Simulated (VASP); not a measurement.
Wanted: the native input for a VASP 6.6.1 run.

- Task: single point
- Functional: r2SCAN
- Potentials or basis: VASP PAW PBE potentials, release 64 (Li_sv)
- Cutoff: 830 eV
- k mesh: 18 × 18 × 18
- Occupations: gaussian, width 0.05 eV
- Spin: no spin polarisation
- Dipole correction: no
- Further INCAR settings: ALGO = Normal; EDIFF = 1e-06; NBANDS = 8

Crystal: Li.

```
CELL_PARAMETERS angstrom
-1.72266 1.72266 1.72266
1.72266 -1.72266 1.72266
1.72266 1.72266 -1.72266
ATOMIC_POSITIONS crystal
Li 0.00000 0.00000 0.00000
```

These files were run (other wordings do the same):

POSCAR

```
Li
1.0
   -1.7226568892      1.7226568892      1.7226568892
    1.7226568892     -1.7226568892      1.7226568892
    1.7226568892      1.7226568892     -1.7226568892
Li
1
Direct
    0.0000000000      0.0000000000      0.0000000000
```

INCAR.step1

```
  PREC = Accurate
  ENCUT = 830
  ISMEAR = 0
  SIGMA = 0.05
  LREAL = F
  LASPH = T
  NELM = 120
  NBANDS = 8
  GGA = PE
  ALGO = Normal
  EDIFF = 1E-5
  LWAVE = T
  LCHARG = F
  GGA_COMPAT = F
```

INCAR.step2

```
  PREC = Accurate
  ENCUT = 830
  EDIFF = 1E-6
  ISMEAR = 0
  SIGMA = 0.05
  LREAL = F
  LASPH = T
  NELM = 120
  ALGO = Normal
  ISIF = 2
  LWAVE = F
  LCHARG = F
  METAGGA = R2SCAN
  LMIXTAU = T
  NBANDS = 8
  ISTART = 1
  GGA_COMPAT = F
```

KPOINTS

```
Automatic mesh
0
Gamma
  18 18 18
```

Potentials or basis: VASP PAW PBE potentials, release 64 (Li_sv).

Run with:

```sh
$ cat potpaw_PBE.64/Li_sv/POTCAR > POTCAR
$ cp INCAR.step1 INCAR
$ mpirun -np 1 vasp_std > vasp.out
$ cp INCAR.step2 INCAR
$ mpirun -np 1 vasp_std > vasp.out
```

Results of the run:

The pressure is 0.0 GPa and the band gap on the k mesh is zero (an odd number of electrons rules out a gap without spin polarisation).

Caveat: the PAW data sets were made with another functional, which shifts forces and pressure a little.

Run time: 5.4 min on 1 thread of AMD EPYC (Zen 3) (shared host), peak memory 0.16 GiB.
